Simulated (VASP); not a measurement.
The system is SbTe2O3.

```
Sb Te O
1.0
     2.92422    1.68830    4.06810
    -2.92422    1.68830    4.06810
     0.00000   -3.37660    4.06810
Sb Te O
1 2 3
Direct
  0.00000 0.00000 0.00000
  0.62928 0.62928 0.62928
  0.37072 0.37072 0.37072
  0.00000 0.00000 0.50000
  0.50000 0.00000 0.00000
  0.00000 0.50000 0.00000
```

The cell was generated, and may not be a known phase.

```yaml
Program: VASP 6.6.1
Task: relaxation of cell and atoms
Functional: PBE
Potentials_or_basis: VASP PAW PBE potentials, release 64 (Sb, Te, O)
Cutoff: 600 eV
k_mesh: 6 × 6 × 6
Occupations: gaussian, width 0.1 eV
Spin: no spin polarisation
```

At the start: pressure -14.3 GPa; volume 20.08 Å³/atom.

**Question.** Where does the relaxation end?

**Answer.** Over 25 steps the energy falls by 801.0 meV/atom and the volume is 18.04 Å³/atom (-10.2 %); space group R-3m (No. 166, to 0.1 Å) before and after.

The path:
| step | energy change (eV) | largest force (eV/Å) | pressure (GPa) | volume (Å³) |
| --- | --- | --- | --- | --- |
| 1 | 0.0000 | 0.6603 | -14.28 | 120.50 |
| 2 | -3.1878 | 3.6139 | 6.19 | 91.09 |
| 3 | -3.1913 | 3.5222 | 5.07 | 91.73 |
| 4 | -4.0250 | 1.0534 | 12.28 | 89.87 |
| 5 | -4.0245 | 1.0165 | 12.42 | 89.85 |
| 6 | -4.5298 | 0.4853 | -3.07 | 105.03 |
| 7 | -4.5480 | 0.5146 | -1.35 | 102.37 |
| 8 | -4.5479 | 0.5192 | -1.16 | 102.11 |
| 9 | -4.5761 | 0.1978 | -0.10 | 101.56 |
| 10 | -4.5818 | 0.0410 | 0.76 | 101.18 |
| 11 | -4.6019 | 0.0586 | 0.21 | 101.60 |
| 12 | -4.6386 | 0.0217 | -0.96 | 102.73 |
| 13 | -4.6761 | 0.3114 | -2.00 | 104.66 |
| 14 | -4.6939 | 0.2363 | -1.08 | 104.04 |
| 15 | -4.7159 | 0.0331 | 1.15 | 102.67 |
| 16 | -4.7163 | 0.0411 | 1.87 | 102.25 |
| 17 | -4.7230 | 0.0346 | 2.29 | 102.27 |
| 18 | -4.7378 | 0.1546 | 3.60 | 102.23 |
| 19 | -4.7535 | 0.0934 | 3.25 | 102.92 |
| 20 | -4.7706 | 0.0330 | 2.66 | 104.86 |
| 21 | -4.7841 | 0.0792 | 1.95 | 105.63 |
| 22 | -4.8027 | 0.2177 | -0.09 | 107.96 |
| 23 | -4.8029 | 0.2305 | -0.23 | 108.17 |
| 24 | -4.8052 | 0.1153 | -0.04 | 108.19 |
| 25 | -4.8057 | 0.0296 | 0.11 | 108.21 |

Final structure:
```yaml
crystal:
  lattice:
    - [2.78335, 1.60697, 4.03232]
    - [-2.78335, 1.60697, 4.03232]
    - [0.00000, -3.21394, 4.03232]
  atoms:
    - { symbol: Sb, position: [0.00000, 0.00000, 0.00000] }
    - { symbol: Te, position: [0.71444, 0.71444, 0.71444] }
    - { symbol: Te, position: [0.28556, 0.28556, 0.28556] }
    - { symbol: O, position: [0.00000, 0.00000, 0.50000] }
    - { symbol: O, position: [0.50000, 0.00000, 0.00000] }
    - { symbol: O, position: [0.00000, 0.50000, 0.00000] }
```

Caveat: an odd number of electrons without spin polarisation forces a metal; a magnetic or distorted state may lie lower.

The PBE cell relaxation behind this (6 atoms in its input) needed 13 min on one MPI rank of Intel Xeon 6975P-C (Granite Rapids). Launch command: `mpirun -np 1 vasp_std > vasp.out`. The host was shared, so the time is rough.
